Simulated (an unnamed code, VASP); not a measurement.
## Two plane-wave programs on CoO

```xyz
2
Lattice="2.5705 0.0000 0.0000 0.0000 2.5705 0.0000 0.0000 0.0000 2.5705" Properties=species:S:1:pos:R:3 pbc="T T T"
Co    0.0000    0.0000    0.0000
O     1.2853    1.2853    1.2853
```

Alike in both runs: task single point; functional PBEsol-based global hybrid with a share of 0.25 of exact exchange; k mesh 5 × 5 × 5; occupations fermi-dirac, width 0.05 eV; collinear spin.

|  | VASP | unnamed code |
| --- | --- | --- |
| version | VASP 6.6.1 | unnamed code |
| potentials or method | VASP PAW PBE potentials, release 64 (Co, O) | unnamed-code PAW |
| plane-wave cutoff (eV) | 520 | 420 |
| valence electrons in the cell | 15 | 23 |

VASP gave:

| Property | Result |
| --- | --- |
| gap on the k mesh at the Fermi level (eV) | 4.11 |
| least direct gap on the mesh (eV) | 4.47 |
| pressure (GPa) | 4.9 |
| net moment per atom (μB) | 1.50 |
| size of the moment on the site where the two differ most (μB) | 2.67 |

Q: Which values does the unnamed code return?

A: gap on the k mesh at the Fermi level (eV): 4.04; least direct gap on the mesh (eV): 4.42; pressure (GPa): 5.1; net moment per atom (μB): 1.50; size of the moment on the site where the two differ most (μB): 2.63.

VASP's potentials were made for PBE, not for PBEsol-based global hybrid. Site moments also hang on the region over which each program counts them. With one functional, cell and mesh, what is left measures potentials, basis and numerics. VASP's potentials hold 15 valence electrons a cell and the unnamed code's 23, so a difference there can come from the potentials and not from the codes.

The k mesh is coarse, so the values compare programs but aren't converged. Noted on the unnamed code's run: the magnetic or orbital state may not be the lowest; odd divisions of the mesh miss points on the zone boundary, where band edges often lie, so the gap on the mesh can be too wide.

Run times:

|  | VASP | unnamed code |
| --- | --- | --- |
| wall time | not given | 47 s |
| run on | 1 core | 2 threads |
| processor | Intel Xeon Platinum 8488C (Sapphire Rapids) | AMD EPYC 7R13 (Zen 3) |
| GPUs | none | 1 NVIDIA H100 GPU |
| launch command | `mpirun -np 1 vasp_std > vasp.out` | not recorded |

Each time is that of a single run on a host shared with other jobs, which can slow it. A time includes anything else that the run computed. The unnamed code was a development build.
